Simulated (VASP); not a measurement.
Set up this calculation in VASP 6.6.1, as the native input.

```
Task                   : relaxation of cell and atoms
Functional             : PBEsol
Potentials or basis    : VASP PAW PBE potentials, release 64 (Sn_d, Te)
Cutoff                 : 500 eV
k mesh                 : 6 × 6 × 6
Occupations            : fermi-dirac, width 0.05 eV
Spin                   : no spin polarisation
Target pressure        : 4 GPa
Dipole correction      : no
Further INCAR settings : ALGO = Normal; EDIFF = 1e-07; IBRION = 2; EDIFFG = -0.005; NSW = 60; ISIF = 3
```

The structure of SnTe lies in POSCAR:

```
SnTe
1.0
    0.0000000000      3.6111460000      3.6111460000
    3.6111460000      0.0000000000      3.6111460000
    3.6111460000      3.6111460000      0.0000000000
Sn Te
1 1
Direct
    0.0000000000      0.0000000000      0.0000000000
    0.7500000000      0.7500000000      0.7500000000
```

These files were run (other wordings do the same):

INCAR

```
  PREC = Accurate
  ENCUT = 500
  EDIFF = 1E-7
  ISMEAR = -1
  SIGMA = 0.05
  LREAL = F
  LASPH = T
  NELM = 120
  ALGO = Normal
  ISIF = 3
  LWAVE = F
  LCHARG = F
  GGA = PS
  IBRION = 2
  NSW = 60
  EDIFFG = -0.005
  PSTRESS = 40.0
  GGA_COMPAT = F
  NELMIN = 4
```

KPOINTS

```
Automatic mesh
0
Gamma
  6 6 6
```

Potentials or basis: VASP PAW PBE potentials, release 64 (Sn_d, Te).

The run is started by

```console
$ cat potpaw_PBE.64/Sn_d/POTCAR potpaw_PBE.64/Te/POTCAR > POTCAR
$ mpirun -np 1 vasp_std > vasp.out
```

Results of the run:

| Quantity | Value |
| --- | --- |
| Relaxed volume | 39.39 Å³/atom |
| Relaxed cell | a = 4.812 Å, b = 4.812 Å, c = 4.812 Å, α = 60.00°, β = 60.00°, γ = 60.00° |
| Space group after relaxing (to 0.1 Å) | F-43m (No. 216) |
| Energy change on relaxing (the run minimises the enthalpy) | +44.7 meV/atom |
| Ionic steps | 3 |
| Pressure after relaxing | 4.0 GPa |
| Band gap on the k mesh | zero (bands 10 and 11 overlap by 0.27 eV) |

Caveat: the cell is relaxed towards a set pressure, so the run minimises the enthalpy, not the energy; the volume moved by over 15 % at a fixed basis, so the end points are rough; semilocal functionals underestimate gaps, and a narrow one can read as zero; the PAW data sets were made with another functional, which shifts forces and pressure a little; spin-orbit coupling is left out, which moves the levels of the heavy elements.

Run time: 84 s on 1 thread of Intel Xeon 8481C (shared host), peak memory 0.25 GiB.
